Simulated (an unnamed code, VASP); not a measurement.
# BiPt: VASP beside the unnamed code

```
Bi Pt
1.0
     4.31500    0.00000    0.00000
    -2.15750    3.73690    0.00000
     0.00000    0.00000    5.49000
Bi Pt
2 2
Direct
  0.35223 0.68582 0.25111
  0.64719 0.30129 0.73973
  0.99747 0.98134 0.02298
  0.97610 0.99019 0.47349
```

Alike in both runs: task single point; functional LDA; k mesh 4 × 4 × 3; occupations fermi-dirac, width 0.1 eV; no spin polarisation.

```csv
,VASP,unnamed code
version,VASP 6.6.1,unnamed code
potentials or method,"VASP PAW LDA potentials, release 64 (Bi_d, Pt), cutoff 520 eV","plane waves, PAW"
valence electrons in the cell,50,66
```

```csv
,VASP,unnamed code,unnamed code less VASP
pressure (GPa),4.5,4.1,-0.36
"traceless stress, the component that is largest in VASP (GPa)",-4.24,-4.11,+0.125
rms of the force components (eV/Å),1.575,1.558,-0.0173
```

LDA's correlation is that of Perdew and Zunger in VASP and of Perdew and Wang (1992) in the unnamed code. Atom by atom the forces differ by 0.018 eV/Å (rms over components). VASP's potentials hold 50 valence electrons a cell and the unnamed code's 66, so a difference there can come from the potentials and not from the codes. The unnamed code's warnings: stress scf threshold loose.

The k mesh is coarse, so the values compare programs but aren't converged. Spin-orbit coupling is off throughout.
